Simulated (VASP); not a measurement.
The system is In3GaN4.

```
In Ga N
1.0
     5.30406    0.00000    0.00012
     0.00000    3.29184    0.00000
    -0.00340    0.00000    5.69801
In Ga N
3 1 4
Direct
  0.50023 0.50000 0.16733
  0.00092 0.50000 0.83481
  0.00109 0.00000 0.33169
  0.49942 0.00000 0.66620
  0.11117 0.00000 0.66633
  0.12245 0.50000 0.16716
  0.62512 0.50000 0.84019
  0.62319 0.00000 0.32629
```

- Program: VASP 6.6.1
- Task: relaxation of cell and atoms
- Functional: PBEsol
- Potentials or basis: VASP PAW PBE potentials, release 64 (In_d, Ga_d, N)
- Cutoff: 600 eV
- k mesh: 4 × 6 × 4
- Occupations: gaussian, width 0.1 eV
- Spin: no spin polarisation

At the start: pressure 34.6 GPa; volume 12.44 Å³/atom.

Question: How do energy, volume and symmetry change on relaxing?

Answer: Over 13 steps the energy falls by 312.7 meV/atom and the volume is 14.39 Å³/atom (+15.7 %); space group Pm (No. 6, to 0.1 Å) before and after.

Step by step:
| step | energy change (eV) | largest force (eV/Å) | pressure (GPa) | volume (Å³) |
| --- | --- | --- | --- | --- |
| 1 | 0.0000 | 4.4083 | 34.62 | 99.49 |
| 2 | -0.3837 | 0.4987 | -19.13 | 143.42 |
| 3 | -2.2444 | 1.3301 | -3.62 | 119.17 |
| 4 | -2.2488 | 1.3927 | -2.67 | 118.34 |
| 5 | -2.2489 | 1.4232 | -2.20 | 117.94 |
| 6 | -2.4481 | 0.7197 | -0.56 | 115.90 |
| 7 | -2.4884 | 0.2932 | 0.86 | 114.55 |
| 8 | -2.4885 | 0.2958 | 0.79 | 114.62 |
| 9 | -2.4979 | 0.1116 | -0.57 | 115.60 |
| 10 | -2.4980 | 0.1145 | -0.49 | 115.54 |
| 11 | -2.5007 | 0.0908 | 0.09 | 115.06 |
| 12 | -2.5008 | 0.0887 | 0.16 | 114.99 |
| 13 | -2.5016 | 0.0269 | 0.02 | 115.11 |

Final structure:
```xyz
8
Lattice="5.5853 0.0000 -0.0022 0.0000 3.4408 0.0000 -0.0061 0.0000 5.9900" Properties=species:S:1:pos:R:3 pbc="T T T"
In    2.7960    1.7204    0.9905
In    5.5746    1.7204    4.9500
In    5.5810    0.0000    2.0380
Ga    2.7739    0.0000    3.9840
N     0.8287    0.0000    4.0063
N     0.6477    1.7204    0.9823
N     3.3915    1.7204    4.8646
N     3.4244    0.0000    2.1341
```

Caveat: the volume moved by over 15 % at a fixed basis, so the end points are rough; the PAW data sets were made with another functional, which shifts forces and pressure a little; the relaxation stopped at a loose force limit of 0.05 eV/Å, so its end isn't a converged minimum.

The PBEsol cell relaxation behind this (8 atoms in its input) took 38 min (wall time) on one MPI rank of virtual AMD Turin. Launch command: `mpirun -np 1 vasp_std > vasp.out`. The host was shared with other jobs.
